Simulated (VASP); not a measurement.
A run of VASP 6.6.1 is set up as follows.

INCAR

```
PREC = Accurate
ENCUT = 500
EDIFF = 1E-6
ISMEAR = 0
SIGMA = 0.2
LREAL = F
LASPH = T
NELM = 120
ALGO = Normal
ISIF = 2
LWAVE = F
LCHARG = F
GGA = PE
NBANDS = 31
GGA_COMPAT = F
```

The input KPOINTS:

```
regular mesh
0
Gamma
  3 3 3
```

Contents of POSCAR:

```
GeSe5
1.0
    6.2103908599     -0.0000000028      0.0000000000
   -3.1051954275      5.3783562535      0.0000000000
    0.0000000000      0.0000000000      3.8965775103
Ge Se
1 5
Direct
    0.0000000000      0.0000000000      0.5000000000
    0.0000000000      0.3258951296      0.0000000000
    0.6741048704      0.6741048704      0.0000000000
    0.3258951296      0.0000000000      0.0000000000
    0.6666666667      0.3333333333      0.5000000000
    0.3333333333      0.6666666667      0.5000000000
```

Potentials or basis: VASP PAW PBE potentials, release 64 (Ge_d, Se).

Launch:

```bash
$ cat potpaw_PBE.64/Ge_d/POTCAR potpaw_PBE.64/Se/POTCAR > POTCAR
$ mpirun -np 1 vasp_std > vasp.out
```

(1) Estimate the largest force.

(2) Estimate the band gap on the k mesh.

(3) Estimate the pressure.

Answers

(1) 0.007 eV/Å.

(2) zero (bands 22 and 23 overlap by 0.47 eV).

(3) 0.3 GPa.

Caveat: the k points lie up to 0.54 Å⁻¹ apart.

Cost: the PBE single point behind this (6 atoms in its input) needed 25 s of wall time on one MPI rank of Intel Xeon 8481C. The host was shared, so the time is rough.
